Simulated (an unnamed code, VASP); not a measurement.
Given: the input of a run of the unnamed code on Te.

The input input.yaml:

```yaml
crystal:
  lattice:
    - [4.44693, 0.0, 0.0]
    - [-2.223465, 3.8511543489, 0.0]
    - [0.0, 0.0, 5.91492]
  atoms:
    - { symbol: Te, position: [0.731507, 0.727646, 0.503087] }
    - { symbol: Te, position: [-0.016546, 0.246039, 0.833088] }
    - { symbol: Te, position: [0.269091, 0.000568, 0.170458] }
kpoints:
  mp_grid: { grid: [7, 7, 5] }
scf:
  occupations: { method: fermi_dirac, width: 0.05 }
hamiltonian:
  xc: pbe
  pseudopotentials: { kind: all_electron, lapw: { basis_error: 0.001 } }
output:
  forces: true
  stress: true
  eigenvalues: true
  populations: true
```

Potentials or basis: all-electron LAPW, scalar-relativistic.

Run with:

```bash
$ dft run input.yaml --threads 2 --pin off --max-ram 5120MiB --backend cpu --events-out ev --progress --plain --runs-dir out
```

Task: Set up the same calculation for VASP 6.6.1. Potentials there: VASP PAW PBE potentials, release 64 (Te).

Result: As run (the cutoff follows the program's own potentials):

The input INCAR:

```
SYSTEM = Te
ALGO = Normal ; EDIFF = 1E-6
ENCUT = 520 ; GGA = PE
ISIF = 2 ; ISMEAR = -1
LASPH = .True. ; LCHARG = .False.
LREAL = .False. ; LWAVE = .False.
NBANDS = 16 ; NELM = 80
PREC = Accurate ; SIGMA = 0.05
```

File KPOINTS:

```
k-points
0
Gamma
  7 7 5
  0 0 0
```

The input POSCAR:

```
Te
1.0
    4.4469300000      0.0000000000      0.0000000000
   -2.2234650000      3.8511543489      0.0000000000
    0.0000000000      0.0000000000      5.9149200000
Te
3
Direct
    0.7315070000      0.7276460000      0.5030870000
   -0.0165460000      0.2460390000      0.8330880000
    0.2690910000      0.0005680000      0.1704580000
```

Potentials or basis: VASP PAW PBE potentials, release 64 (Te).

The run is started by

```bash
$ cat potpaw_PBE.64/Te/POTCAR > POTCAR
$ mpirun -np 1 vasp_std > vasp.out
```

Both were run:

|  | VASP | unnamed code | unnamed code less VASP |
| --- | --- | --- | --- |
| gap on the k mesh at the Fermi level (eV) | 0.61 | 0.62 | +0.009 |
| least direct gap on the mesh (eV) | 0.69 | 0.70 | +0.019 |
| pressure (GPa) | 2.3 | 2.3 | -0.01 |
| traceless stress, the component that is largest in VASP (GPa) | 0.70 | 0.69 | -0.011 |
| rms of the force components (eV/Å) | 0.231 | 0.221 | -0.0099 |

Atom by atom the forces differ by 0.011 eV/Å (rms over components). The unnamed code ran all-electron here, and VASP with PAW potentials.

Neither program's run includes spin-orbit coupling.

Run times:

|  | unnamed code | VASP |
| --- | --- | --- |
| wall time | 110 s | not given |
| run on | 2 threads | 1 core |
| processor | Intel Xeon Platinum 8488C (Sapphire Rapids) | Intel Xeon Platinum 8488C (Sapphire Rapids) |
| launch command | `dft run input.yaml --threads 2 --pin off --max-ram 5120MiB --backend cpu --events-out ev --progress --plain --runs-dir out` | `mpirun -np 1 vasp_std > vasp.out` |

Each time is that of a single run on a host shared with other jobs, which can slow it. A run may also have computed things that aren't shown. The unnamed code was a development build.
